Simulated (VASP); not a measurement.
Write the native input for VASP 6.6.1 that does the following.

* Task: single point
* Functional: PBE
* Potentials or basis: VASP PAW PBE potentials, release 64 (Ga_d, N)
* Cutoff: 520 eV
* k mesh: 4 × 4 × 4
* Occupations: gaussian, width 0.05 eV
* Spin: no spin polarisation
* Dipole correction: no
* Further INCAR settings: LREAL = Auto; ALGO = Normal; EDIFF = 1e-07; NBANDS = 86

The structure of GaN lies in POSCAR:

```
GaN
1.0
   -4.5156641400     -3.7314406008      0.3660696505
    0.1886669927     -4.2861772440      4.8624155956
   -5.1425448544      0.2608110640      4.9345596669
Ga N
8 8
Direct
    0.4735647080      0.4748155792      0.0423358017
    0.0458490843      0.4765086089      0.0278117525
    0.5142027536     -0.0235791788      0.0092149067
    0.0287327965      0.0458841034     -0.0543374597
    0.5447304515      0.4666131499      0.5018663081
   -0.0191958713      0.5092972882      0.5344233897
    0.4631138867      0.0341954390      0.4290344234
    0.0426977846     -0.0218204632      0.4748984052
    0.3646154216      0.3591861928      0.4113627128
    0.8941231096      0.3827445146      0.2756234222
    0.3798822339      0.9286688014      0.3723553971
    0.8580862231      0.8289781185      0.4236032588
    0.3480942957      0.3994496076      0.8370666593
    0.8579585440      0.3581370356      0.9409960349
    0.3318581350      0.9055272591      0.8810677027
    0.8716864431      0.8753939439      0.8926772845
```

This cell differs from its parent crystal: atoms moved at random and the cell strained at random.

These files were run (other wordings do the same):

INCAR

```
ALGO = Normal
EDIFF = 1E-7
ENCUT = 520
GGA = PE
ISIF = 2
ISMEAR = 0
LASPH = T
LCHARG = T
LELF = T
LREAL = Auto
LVHAR = T
LWAVE = F
NBANDS = 86
NELM = 60
PREC = Accurate
SIGMA = 0.05
```

KPOINTS

```
k-points
0
Gamma
  4 4 4
```

Potentials or basis: VASP PAW PBE potentials, release 64 (Ga_d, N).

Run with:

```sh
$ cat potpaw_PBE.64/Ga_d/POTCAR potpaw_PBE.64/N/POTCAR > POTCAR
$ mpirun -np 1 vasp_std > vasp.out
```

It gave:

The pressure is 53.4 GPa, the largest force is 51.632 eV/Å and the band gap on the k mesh is 0.08 eV, indirect (least direct gap 0.19 eV).

Caveat: the cell differs from its parent crystal (atoms moved at random and the cell strained at random); forces of over 1 eV/Å act on the atoms, so gaps and moduli don't describe the material at rest.

Wall time 13 min on 1 thread of Intel(R) Xeon(R) 6975P-C (Granite Rapids), on a shared host, peak memory 0.56 GiB.
